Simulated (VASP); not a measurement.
# Ag (Fm-3m) in VASP: single point with PBEsol+D4

Aim: the single point of Ag with PBEsol+D4.

Program: VASP 6.6.1. These are calculated values, not measurements. Logs are shortened: lines on timing, memory, paths and dates and some standing lists are left out, and cuts for length are marked.

### 1 The cell of the first run

The structure is cubic, space group Fm-3m (No. 225). The conventional cell has a = 4.022 Å, b = 4.022 Å, c = 4.022 Å, α = 90.00°, β = 90.00°, γ = 90.00°. Ag (site symmetry m-3m) has 12 Ag at 2.84 Å within 3.7 Å.

### 2 Single point, PBEsol+D4

File INCAR:

```
PREC     = Accurate       # precision mode
ENCUT    = 500            # plane-wave cutoff, eV
EDIFF    = 1E-6           # SCF threshold, eV
ISMEAR   = 0              # smearing method
SIGMA    = 0.1            # smearing width, eV
LREAL    = F              # projectors in reciprocal space
LASPH    = T              # aspherical terms in the spheres
NELM     = 120            # most SCF steps
ALGO     = Normal         # electronic algorithm
ISIF     = 2              # what is computed and relaxed
LWAVE    = F              # write WAVECAR
LCHARG   = F              # write CHGCAR
GGA      = PS             # functional
IVDW     = 13             # dispersion correction
NBANDS   = 12             # bands
GGA_COMPAT= F
```

File KPOINTS:

```
regular mesh
0
Gamma
  18 18 18
```

File POSCAR:

```
Ag
1.0
    0.0000000000      2.0108724174      2.0108724174
    2.0108724174      0.0000000000      2.0108724174
    2.0108724174      2.0108724174      0.0000000000
Ag
1
Direct
    0.0000000000      0.0000000000      0.0000000000
```

Potentials or basis: VASP PAW PBE potentials, release 64 (Ag).

Command:

```bash
cat potpaw_PBE.64/Ag/POTCAR > POTCAR
mpirun -np 1 vasp_std > vasp.out
```

OUTCAR:

```text
PREC = Accurate
   ENCUT = 500
   EDIFF = 1E-6
   ISMEAR = 0
   LREAL = F
   LASPH = T
   NELM = 120
   ISIF = 2
   GGA = PS
   IVDW = 13

 ion  position               nearest neighbor table
   1  0.000  0.000  0.000-

  LATTYP: Found a face centered cubic cell.
 ALAT       =     4.0217448348

  Lattice vectors:

 A1 = (   0.0000000000,   2.0108724174,   2.0108724174)
 A2 = (   2.0108724174,   0.0000000000,   2.0108724174)
 A3 = (   2.0108724174,   2.0108724174,   0.0000000000)

Analysis of symmetry for initial positions (statically):
=====================================================================
 Subroutine PRICEL returns:
 Original cell was already a primitive cell.

 Routine SETGRP: Setting up the symmetry group for a
 face centered cubic supercell.

 Subroutine GETGRP returns: Found 48 space group operations
 (whereof 48 operations were pure point group operations)
 out of a pool of 48 trial point group operations.

The static configuration has the point symmetry O_h .

Analysis of symmetry for dynamics (positions and initial velocities):
=====================================================================
 Subroutine PRICEL returns:
 Original cell was already a primitive cell.

 Routine SETGRP: Setting up the symmetry group for a
 face centered cubic supercell.

 Subroutine GETGRP returns: Found 48 space group operations
 (whereof 48 operations were pure point group operations)
 out of a pool of 48 trial point group operations.

The dynamic configuration has the point symmetry O_h .

 Subroutine INISYM returns: Found 48 space group operations
 (whereof 48 operations are pure point group operations),
 and found     1 'primitive' translations

----------------------------------------------------------------------------------------

                                     Primitive cell

  volume of cell :      16.2624

  direct lattice vectors                    reciprocal lattice vectors
     0.000000000  2.010872417  2.010872417    -0.248648296  0.248648296  0.248648296
     2.010872417  0.000000000  2.010872417     0.248648296 -0.248648296  0.248648296
     2.010872417  2.010872417  0.000000000     0.248648296  0.248648296 -0.248648296

  length of vectors
     2.843803045  2.843803045  2.843803045     0.430671482  0.430671482  0.430671482

  position of ions in fractional coordinates (direct lattice)
     0.000000000  0.000000000  0.000000000

  ion indices of the primitive-cell ions
   primitive index   ion index
                 1           1

----------------------------------------------------------------------------------------

 KPOINTS: regular mesh

Automatic generation of k-mesh.
 Grid dimensions read from file:
 generate k-points for:   18   18   18

 Generating k-lattice:

  Cartesian coordinates                     Fractional coordinates (reciprocal lattice)
    -0.013813794  0.013813794  0.013813794     0.055555556  0.000000000  0.000000000
     0.013813794 -0.013813794  0.013813794     0.000000000  0.055555556  0.000000000
     0.013813794  0.013813794 -0.013813794     0.000000000  0.000000000  0.055555556

  Length of vectors
     0.023926193  0.023926193  0.023926193

  Shift w.r.t. Gamma in fractional coordinates (k-lattice)
     0.000000000  0.000000000  0.000000000

 Subroutine IBZKPT returns following result:
 ===========================================

 Found    195 irreducible k-points:

 Following reciprocal coordinates:
            Coordinates               Weight
  0.000000  0.000000  0.000000      1.000000
  0.055556  0.000000  0.000000      8.000000
  0.111111  0.000000  0.000000      8.000000
  0.166667  0.000000  0.000000      8.000000
  0.222222  0.000000  0.000000      8.000000
  0.277778  0.000000  0.000000      8.000000
[... 16 lines left out ...]
 -0.277778  0.055556  0.000000     24.000000
 -0.222222  0.055556  0.000000     24.000000
 [... further k-points ...]
   k-points           NKPTS =    195   k-points in BZ     NKDIM =    195   number of bands    NBANDS=     12
   number of dos      NEDOS =    301   number of ions     NIONS =      1
   total plane-waves  NPLWV =  13824
   dimension x,y,z NGX =    24 NGY =   24 NGZ =   24
   dimension x,y,z NGXF=    48 NGYF=   48 NGZF=   48
   ions per type =               1
   NGX,Y,Z   is equivalent  to a cutoff of  14.03, 14.03, 14.03 a.u.
   NGXF,Y,Z  is equivalent  to a cutoff of  28.06, 28.06, 28.06 a.u.
 SYSTEM =  unknown system
   PREC   = accura    normal or accurate (medium, high low for compatibility)
   ISTART =      0    job   : 0-new  1-cont  2-samecut
   ICHARG =      2    charge: 1-file 2-atom 10-const
   ISPIN  =      1    spin polarized calculation?
   LNONCOLLINEAR =      F non collinear calculations
   LSORBIT =      F    spin-orbit coupling
   LASPH  =      T    aspherical Exc in radial PAW
   ENCUT  =  500.0 eV  36.75 Ry    6.06 a.u.   5.18  5.18  5.18*2*pi/ulx,y,z
   NELM   =    120;   NELMIN=  2; NELMDL= -5     # of ELM steps
   EDIFF  = 0.1E-05   stopping-criterion for ELM
   LREAL  =      F    real-space projection
   EDIFFG = 0.1E-04   stopping-criterion for IOM
   NSW    =      0    number of steps for IOM
   IBRION =     -1    ionic relax: 0-MD 1-quasi-New 2-CG
   NFREE  =      0    steps in history (QN), initial steepest desc. (CG)
   ISIF   =      2    stress and relaxation
   ISYM   =      2    0-nonsym 1-usesym 2-fastsym
   POTIM  = 0.5000    time-step for ionic-motion
   TEBEG  =    0.0;   TEEND  =   0.0 temperature during run
   PSTRESS=    0.0 pullay stress
   NELECT =      11.0000    total number of electrons
   NUPDOWN=      -1.0000    fix difference up-down
   EMIN   =  10.00;   EMAX   =-10.00  energy-range for DOS
   EFERMI =   0.00;   METHOD = LEGACY
   ISMEAR =     0;   SIGMA  =   0.10  broadening in eV -4-tet -1-fermi 0-gaus
   EFERMI_NEDOS =   21; number of points for ismear=-14 and -15
   IALGO  =     38    algorithm
   IMIX   =      4    mixing-type and parameters
     AMIX     =   0.40;   BMIX     =  1.00
     AMIX_MAG =   1.60;   BMIX_MAG =  1.00
  volume/ion in A,a.u.               =      16.26       109.74
  Fermi-wavevector in a.u.,A,eV,Ry     =   1.437070  2.715668 28.098340  2.065170
  Thomas-Fermi vector in A             =   2.556188
   LORBIT       =      0    0 simple, 1 ext, 2 COOP (PROOUT), +10 PAW based schemes
   GGA     = PS    functional components
   LHFCALC =     F    Hartree Fock is set to
   AEXX    =    0.0000 exact exchange contribution
   IVDW    =    13    specifies the selected vdW correction
   LEPSILON=     F    determine dielectric tensor
   LRPA    =     F    only Hartree local field effects (RPA)
 non-spin polarized calculation
 Gauss-broadening in eV      SIGMA  =   0.10
  energy-cutoff  :      500.00
  volume of cell :       16.26
 maximum number of plane-waves:       424
 NGX is ok and might be reduce to    24

 number of electron      11.0000002 magnetization

 Free energy of the ion-electron system (eV)
  ---------------------------------------------------
  ext. energy  EPLUGINS =         0.00000000
  ---------------------------------------------------
  free energy    TOTEN  =        -3.30864629 eV

  energy without entropy =       -3.30768475  energy(sigma->0) =       -3.30816552

 E-fermi :   8.8666     XC(G=0): -12.6965

 val. band max:        8.8251260432   @ k =   0.5000   0.2778   0.1111
 cond. band min:       9.0235031949   @ k =   0.5000   0.3333   0.1111
 fundamental gap:      0.1983771517
 Fermi energy:         8.8665718307

 k-point     1 :       0.0000    0.0000    0.0000
  band No.  band energies     occupation
      1       0.7190      2.00000
      2       3.9596      2.00000
      3       3.9596      2.00000
      4       3.9596      2.00000
      5       5.0978      2.00000
      6       5.0978      2.00000
      7      24.9865      0.00000
      8      28.8400      0.00000
      9      28.8400      0.00000
     10      28.8400      0.00000
     11      33.7824      0.00000
     12      35.2359      0.00000

 k-point     2 :       0.0556    0.0000    0.0000
  band No.  band energies     occupation
      1       0.8197      2.00000
      2       3.9341      2.00000
      3       3.9889      2.00000
      4       3.9889      2.00000
      5       5.0859      2.00000
      6       5.0859      2.00000
      7      25.0266      0.00000
      8      28.0005      0.00000
      9      28.8972      0.00000
     10      28.8972      0.00000
     11      34.0073      0.00000
     12      35.0884      0.00000

 k-point     3 :       0.1111    0.0000    0.0000
  band No.  band energies     occupation
      1       1.1106      2.00000
      2       3.8736      2.00000
      3       4.0653      2.00000
      4       4.0653      2.00000
      5       5.0624      2.00000
      6       5.0624      2.00000
      7      24.8935      0.00000
      8      26.5186      0.00000
      9      29.0446      0.00000
     10      29.0446      0.00000
     11      33.1609      0.00000
     12      34.6033      0.00000
[... 286 lines left out ...]
 k-point    23 :      -0.2778    0.0556    0.0000
  band No.  band energies     occupation
      1       2.3869      2.00000
      2       4.0999      2.00000
      3       4.1703      2.00000
      4       4.5495      2.00000
      5       5.2484      2.00000
      6       5.7622      2.00000
      7      18.6319      0.00000
      8      25.0284      0.00000
      9      27.4508      0.00000
     10      30.0351      0.00000
     11      31.6207      0.00000
     12      31.9096      0.00000

 k-point    24 :      -0.2222    0.0556    0.0000
  band No.  band energies     occupation
      1       2.2083      2.00000
      2       3.9339      2.00000
      3       4.2262      2.00000
      4       4.2329      2.00000
      5       5.0398      2.00000
      6       5.4337      2.00000
      7      20.8049      0.00000
      8      25.3627      0.00000
      9      27.9939      0.00000
     10      30.7142      0.00000
     11      31.0827      0.00000
     12      32.1908      0.00000

 [... further k-points ...]

------------------------ aborting loop because EDIFF is reached ----------------------------------------

  DFT-D4 for vdW energy calculation

  Edisp (eV):   -0.34581

  FORCE on cell =-STRESS in cart. coord.  units (eV):
  Direction    XX          YY          ZZ          XY          YZ          ZX
  --------------------------------------------------------------------------------------
  -------------------------------------------------------------------------------------
  Total      -0.02644    -0.02644    -0.02644    -0.00000     0.00000    -0.00000
  in kB      -2.60508    -2.60508    -2.60508    -0.00000     0.00000    -0.00000
  external pressure =       -2.61 kB  Pullay stress =        0.00 kB

 VOLUME and BASIS-vectors are now :
 -----------------------------------------------------------------------------
  energy-cutoff  :      500.00
  volume of cell :       16.26
      direct lattice vectors                 reciprocal lattice vectors
     0.000000000  2.010872417  2.010872417    -0.248648296  0.248648296  0.248648296
     2.010872417  0.000000000  2.010872417     0.248648296 -0.248648296  0.248648296
     2.010872417  2.010872417  0.000000000     0.248648296  0.248648296 -0.248648296

 POSITION                                       TOTAL-FORCE (eV/Angst)
 -----------------------------------------------------------------------------------
      0.00000      0.00000      0.00000        -0.000000     -0.000000     -0.000000
 -----------------------------------------------------------------------------------
    total drift:                               -0.000000      0.000000     -0.000000

  FREE ENERGIE OF THE ION-ELECTRON SYSTEM (eV)
  ---------------------------------------------------
  free  energy   TOTEN  =        -3.6544514199 eV

  energy  without entropy=       -3.6534898796  energy(sigma->0) =       -3.65397065
```

Wall time 18 s (1 thread of Intel Xeon 8481C, shared host); peak memory 0.17 GiB.

What came out:

* Free energy: -3.6545 eV
* Pressure: -0.3 GPa
* Band gap on the k mesh: zero (an odd number of electrons rules out a gap without spin polarisation)
* Dispersion energy per atom: -0.346 eV

Caveat: the PAW data sets were made with another functional, which shifts forces and pressure a little.

The gap in the log of VASP goes by the Fermi energy; the results here count the filled bands.